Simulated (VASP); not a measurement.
# C in VASP: relaxation of the atoms with PBEsol

Aim: the relaxation of the atoms of C with PBEsol.

All numbers are computed with VASP 6.6.1; they aren't measurements. Logs are shortened: lines on timing, memory, paths and dates and some standing lists are left out, and cuts for length are marked.

## Step 1: The cell of the first run

The cell holds a slab with vacuum, 8 atoms: a = 2.459 Å, b = 2.459 Å, c = 42.721 Å, α = 90.00°, β = 90.00°, γ = 120.00°.

## Step 2: Relaxation of the atoms, PBEsol

Input file INCAR:

```
PREC = Accurate ; ENCUT = 520
EDIFF = 1E-6 ; ISMEAR = 0
SIGMA = 0.1 ; LREAL = F
LASPH = T ; NELM = 80
ALGO = Normal ; ISIF = 2
LWAVE = F ; LCHARG = F
LDIPOL = T ; IDIPOL = 3
DIPOL = 0.5 0.5 0.500 ; GGA = PS
IBRION = 2 ; NSW = 80
EDIFFG = -0.02
```

Input file KPOINTS:

```
regular mesh
0
Gamma
  15 15 1
```

Input file POSCAR:

```
C
1.0
    2.4589569349      0.0000000000      0.0000000000
   -1.2294784674      2.1295191724      0.0000000000
    0.0000000000      0.0000000000     42.7207955651
C
8
Direct
    0.0000000000      0.0000000000      0.1755645193
    0.3333333333      0.6666666667      0.1755585284
    0.0000000000      0.0000000000      0.2600436921
    0.6666666667      0.3333333333      0.2600496830
    0.3333333333      0.6666666667      0.7399503170
    0.0000000000      0.0000000000      0.7399563079
    0.0000000000      0.0000000000      0.8244354807
    0.6666666667      0.3333333333      0.8244414716
```

Potentials or basis: VASP PAW PBE potentials, release 64 (C).

Started as:

```
$ cat potpaw_PBE.64/C/POTCAR > POTCAR
$ mpirun -np 1 vasp_std > vasp.out
```

OUTCAR:

```text
PREC = Accurate
   ENCUT = 520
   EDIFF = 1E-6
   ISMEAR = 0
   LREAL = F
   LASPH = T
   NELM = 80
   ISIF = 2
   GGA = PS
   IBRION = 2
   NSW = 80
   EDIFFG = -0.02

 ion  position               nearest neighbor table
   1  0.000  0.000  0.176-   2 1.42   2 1.42   2 1.42
   2  0.333  0.667  0.176-   1 1.42   1 1.42   1 1.42
   3  0.000  0.000  0.260-   4 1.42   4 1.42   4 1.42
   4  0.667  0.333  0.260-   3 1.42   3 1.42   3 1.42
   5  0.333  0.667  0.740-   6 1.42   6 1.42   6 1.42
   6  0.000  0.000  0.740-   5 1.42   5 1.42   5 1.42
   7  0.000  0.000  0.824-   8 1.42   8 1.42   8 1.42
   8  0.667  0.333  0.824-   7 1.42   7 1.42   7 1.42

  LATTYP: Found a hexagonal cell.
 ALAT       =     2.4589569349
 C/A-ratio  =    17.3735436187

  Lattice vectors:

 A1 = (   2.4589569349,   0.0000000000,   0.0000000000)
 A2 = (  -1.2294784674,   2.1295191724,   0.0000000000)
 A3 = (   0.0000000000,   0.0000000000,  42.7207955651)

Analysis of symmetry for initial positions (statically):
=====================================================================
 Subroutine PRICEL returns:
 Original cell was already a primitive cell.

 Routine SETGRP: Setting up the symmetry group for a
 hexagonal supercell.

 Subroutine GETGRP returns: Found 12 space group operations
 (whereof 12 operations were pure point group operations)
 out of a pool of 24 trial point group operations.

The static configuration has the point symmetry D_3d.

Analysis of symmetry for dynamics (positions and initial velocities):
=====================================================================
 Subroutine PRICEL returns:
 Original cell was already a primitive cell.

 Routine SETGRP: Setting up the symmetry group for a
 hexagonal supercell.

 Subroutine GETGRP returns: Found 12 space group operations
 (whereof 12 operations were pure point group operations)
 out of a pool of 24 trial point group operations.

The dynamic configuration has the point symmetry D_3d.

 Subroutine INISYM returns: Found 12 space group operations
 (whereof 12 operations are pure point group operations),
 and found     1 'primitive' translations

----------------------------------------------------------------------------------------

                                     Primitive cell

  volume of cell :     223.7030

  direct lattice vectors                    reciprocal lattice vectors
     2.458956935  0.000000000  0.000000000     0.406676500  0.234794787  0.000000000
    -1.229478467  2.129519172  0.000000000     0.000000000  0.469589574  0.000000000
     0.000000000  0.000000000 42.720795565     0.000000000  0.000000000  0.023407804

  length of vectors
     2.458956935  2.458956935 42.720795565     0.469589574  0.469589574  0.023407804

  position of ions in fractional coordinates (direct lattice)
     0.000000000  0.000000000  0.175564519
     0.333333333  0.666666667  0.175558528
     0.000000000  0.000000000  0.260043692
     0.666666667  0.333333333  0.260049683
     0.333333333  0.666666667  0.739950317
     0.000000000  0.000000000  0.739956308
     0.000000000  0.000000000  0.824435481
     0.666666667  0.333333333  0.824441472

  ion indices of the primitive-cell ions
   primitive index   ion index
                 1           1
                 2           2
                 3           3
                 4           4
                 5           5
                 6           6
                 7           7
                 8           8

----------------------------------------------------------------------------------------

 KPOINTS: regular mesh

Automatic generation of k-mesh.
 Grid dimensions read from file:
 generate k-points for:   15   15    1

 Generating k-lattice:

  Cartesian coordinates                     Fractional coordinates (reciprocal lattice)
     0.027111767  0.015652986  0.000000000     0.066666667  0.000000000  0.000000000
     0.000000000  0.031305972  0.000000000     0.000000000  0.066666667  0.000000000
     0.000000000  0.000000000  0.023407804     0.000000000  0.000000000  1.000000000

  Length of vectors
     0.031305972  0.031305972  0.023407804

  Shift w.r.t. Gamma in fractional coordinates (k-lattice)
     0.000000000  0.000000000  0.000000000

 Subroutine IBZKPT returns following result:
 ===========================================

 Found     27 irreducible k-points:

 Following reciprocal coordinates:
            Coordinates               Weight
  0.000000  0.000000  0.000000      1.000000
  0.066667 -0.000000  0.000000      6.000000
  0.133333 -0.000000  0.000000      6.000000
  0.200000  0.000000  0.000000      6.000000
  0.266667 -0.000000  0.000000      6.000000
  0.333333 -0.000000  0.000000      6.000000
[... 16 lines left out ...]
  0.333333  0.200000  0.000000     12.000000
  0.400000  0.200000  0.000000      6.000000
 [... further k-points ...]
   k-points           NKPTS =     27   k-points in BZ     NKDIM =     27   number of bands    NBANDS=     21
   number of dos      NEDOS =    301   number of ions     NIONS =      8
   total plane-waves  NPLWV = 103680
   dimension x,y,z NGX =    18 NGY =   18 NGZ =  320
   dimension x,y,z NGXF=    36 NGYF=   36 NGZF=  640
   ions per type =               8
   NGX,Y,Z   is equivalent  to a cutoff of  12.17, 12.17, 12.45 a.u.
   NGXF,Y,Z  is equivalent  to a cutoff of  24.34, 24.34, 24.91 a.u.
 SYSTEM =  unknown system
   PREC   = accura    normal or accurate (medium, high low for compatibility)
   ISTART =      0    job   : 0-new  1-cont  2-samecut
   ICHARG =      2    charge: 1-file 2-atom 10-const
   ISPIN  =      1    spin polarized calculation?
   LNONCOLLINEAR =      F non collinear calculations
   LSORBIT =      F    spin-orbit coupling
   LASPH  =      T    aspherical Exc in radial PAW
   ENCUT  =  520.0 eV  38.22 Ry    6.18 a.u.   4.57  4.57 79.43*2*pi/ulx,y,z
   NELM   =     80;   NELMIN=  2; NELMDL= -5     # of ELM steps
   EDIFF  = 0.1E-05   stopping-criterion for ELM
   LREAL  =      F    real-space projection
   EDIFFG = -.2E-01   stopping-criterion for IOM
   NSW    =     80    number of steps for IOM
   IBRION =      2    ionic relax: 0-MD 1-quasi-New 2-CG
   NFREE  =      1    steps in history (QN), initial steepest desc. (CG)
   ISIF   =      2    stress and relaxation
   ISYM   =      2    0-nonsym 1-usesym 2-fastsym
   POTIM  = 0.5000    time-step for ionic-motion
   TEBEG  =    0.0;   TEEND  =   0.0 temperature during run
   PSTRESS=    0.0 pullay stress
   NELECT =      32.0000    total number of electrons
   NUPDOWN=      -1.0000    fix difference up-down
   EMIN   =  10.00;   EMAX   =-10.00  energy-range for DOS
   EFERMI =   0.00;   METHOD = LEGACY
   ISMEAR =     0;   SIGMA  =   0.10  broadening in eV -4-tet -1-fermi 0-gaus
   EFERMI_NEDOS =   21; number of points for ismear=-14 and -15
   IALGO  =     38    algorithm
   IMIX   =      4    mixing-type and parameters
     AMIX     =   0.40;   BMIX     =  1.00
     AMIX_MAG =   1.60;   BMIX_MAG =  1.00
  volume/ion in A,a.u.               =      27.96       188.70
  Fermi-wavevector in a.u.,A,eV,Ry     =   0.856185  1.617955  9.973785  0.733053
  Thomas-Fermi vector in A             =   1.973048
   LORBIT       =      0    0 simple, 1 ext, 2 COOP (PROOUT), +10 PAW based schemes
   GGA     = PS    functional components
   LHFCALC =     F    Hartree Fock is set to
   AEXX    =    0.0000 exact exchange contribution
   IVDW    =     0    specifies the selected vdW correction
   LEPSILON=     F    determine dielectric tensor
   LRPA    =     F    only Hartree local field effects (RPA)
 conjugate gradient relaxation of ions
 non-spin polarized calculation
 Gauss-broadening in eV      SIGMA  =   0.10
  energy-cutoff  :      520.00
  volume of cell :      223.70
 maximum number of plane-waves:      6116
   NGX =  9   NGY =  9   NGZ =159

 number of electron      31.9999993 magnetization

 dipolmoment           0.000000      0.000000      0.000000 electrons x Angstroem

 Free energy of the ion-electron system (eV)
  ---------------------------------------------------
  ext. energy  EPLUGINS =         0.00000000
  ---------------------------------------------------
  free energy    TOTEN  =       -77.14317922 eV

  energy without entropy =      -77.14115674  energy(sigma->0) =      -77.14216798

 E-fermi :  -1.4899     XC(G=0):  -3.7247

 val. band max:       -1.4899135809   @ k =   0.3333   0.3333   0.0000
 cond. band min:      -1.2659650559   @ k =   0.3333   0.3333   0.0000
 fundamental gap:      0.2239485250
 Fermi energy:        -1.4898789606

 k-point     1 :       0.0000    0.0000    0.0000
  band No.  band energies     occupation
      1     -21.0763      2.00000
      2     -21.0763      2.00000
      3     -20.9908      2.00000
      4     -20.9908      2.00000
      5      -9.5284      2.00000
      6      -9.5284      2.00000
[... 13 lines left out ...]
     20       2.4175      0.00000
     21       2.9407      0.00000

 k-point     2 :       0.0667   -0.0000    0.0000
  band No.  band energies     occupation
      1     -20.9703      2.00000
      2     -20.9703      2.00000
      3     -20.8855      2.00000
      4     -20.8855      2.00000
      5      -9.4004      2.00000
      6      -9.4003      2.00000
[... 13 lines left out ...]
     20       2.5612      0.00000
     21       3.0870      0.00000
[... 487 lines left out ...]
      5     -13.1430      2.00000
      6     -13.1430      2.00000
[... 13 lines left out ...]
     20       0.6724      0.00000
     21       8.6560      0.00000

 k-point    24 :       0.4000    0.2000    0.0000
  band No.  band energies     occupation
      1     -15.1270      2.00000
      2     -15.1269      2.00000
      3     -15.0982      2.00000
      4     -15.0982      2.00000
      5     -14.2044      2.00000
      6     -14.2044      2.00000
[... 13 lines left out ...]
     20      -0.1401      0.00000
     21       9.2336      0.00000

 [... further k-points ...]

------------------------ aborting loop because EDIFF is reached ----------------------------------------

 vacuum level on the upper side and lower side of the slab       (xc-potential included)        -0.008        -0.008

  FORCE on cell =-STRESS in cart. coord.  units (eV):
  Direction    XX          YY          ZZ          XY          YZ          ZX
  --------------------------------------------------------------------------------------
  -------------------------------------------------------------------------------------
  Total        0.4466645      0.4466645     -0.0496557      0.0000000      0.0000000      0.0000000
  in kB        3.1990437      3.1990437     -0.3556380      0.0000000      0.0000000      0.0000000
  external PRESSURE =       2.0141498 kB  Pullay stress =       0.0000000 kB

 VOLUME and BASIS-vectors are now :
 -----------------------------------------------------------------------------
  energy-cutoff  :      520.00
  volume of cell :      223.70
      direct lattice vectors                 reciprocal lattice vectors
     2.458956935  0.000000000  0.000000000     0.406676500  0.234794787  0.000000000
    -1.229478467  2.129519172  0.000000000     0.000000000  0.469589574  0.000000000
     0.000000000  0.000000000 42.720795565     0.000000000  0.000000000  0.023407804

 POSITION                                       TOTAL-FORCE (eV/Angst)
 -----------------------------------------------------------------------------------
      0.00000      0.00000      7.50026         0.000000      0.000000      0.002001
     -0.00000      1.41968      7.50000         0.000000     -0.000000     -0.000623
      0.00000      0.00000     11.10927         0.000000     -0.000000     -0.001891
      1.22948      0.70984     11.10953        -0.000000      0.000000      0.000732
     -0.00000      1.41968     31.61127        -0.000000     -0.000000     -0.000732
      0.00000      0.00000     31.61152        -0.000000      0.000000      0.001891
      0.00000      0.00000     35.22054        -0.000000     -0.000000     -0.002001
      1.22948      0.70984     35.22080        -0.000000      0.000000      0.000623
 -----------------------------------------------------------------------------------
    total drift:                               -0.000000      0.000000      0.000000

  FREE ENERGIE OF THE ION-ELECTRON SYSTEM (eV)
  ---------------------------------------------------
  free  energy   TOTEN  =       -77.1431792213 eV

  energy  without entropy=      -77.1411567429  energy(sigma->0) =      -77.14216798

 reached required accuracy - stopping structural energy minimisation

 vacuum level on the upper side and lower side of the slab         2.818         2.818
```

Wall time 2.6 min (1 thread of Intel Xeon Platinum 8559C (Emerald Rapids), shared host); peak memory 0.35 GiB.

Results:

```yaml
Free_energy: -77.1432 eV
Band_gap_on_the_k_mesh: zero (filled and empty bands touch)
```

Forces in eV/Å, atoms in the order of the input:
```
C    0.000  0.000  0.002
C    0.000  0.000 -0.001
C    0.000  0.000 -0.002
C    0.000  0.000  0.001
C    0.000  0.000 -0.001
C    0.000  0.000  0.002
C    0.000  0.000 -0.002
C    0.000  0.000  0.001
```

Final structure:
```
CELL_PARAMETERS angstrom
2.45896 0.00000 0.00000
-1.22948 2.12952 0.00000
0.00000 0.00000 42.72080
ATOMIC_POSITIONS crystal
C 0.00000 0.00000 0.17556
C 0.33333 0.66667 0.17556
C 0.00000 0.00000 0.26004
C 0.66667 0.33333 0.26005
C 0.33333 0.66667 0.73995
C 0.00000 0.00000 0.73996
C 0.00000 0.00000 0.82444
C 0.66667 0.33333 0.82444
```

Levels at points of the mesh, in eV from the Fermi level:
```tsv
k point	band 14	band 15	band 16	band 17	band 18	band 19
(0.00, 0.00, 0.00)	-2.99	-2.99	-2.99	3.41	3.43	3.85
```

Caveat: the relaxation stopped at its first step, so nothing moved; the PAW data sets were made with another functional, which shifts forces and pressure a little.

The gap in the log of VASP goes by the Fermi energy; the results here count the filled bands.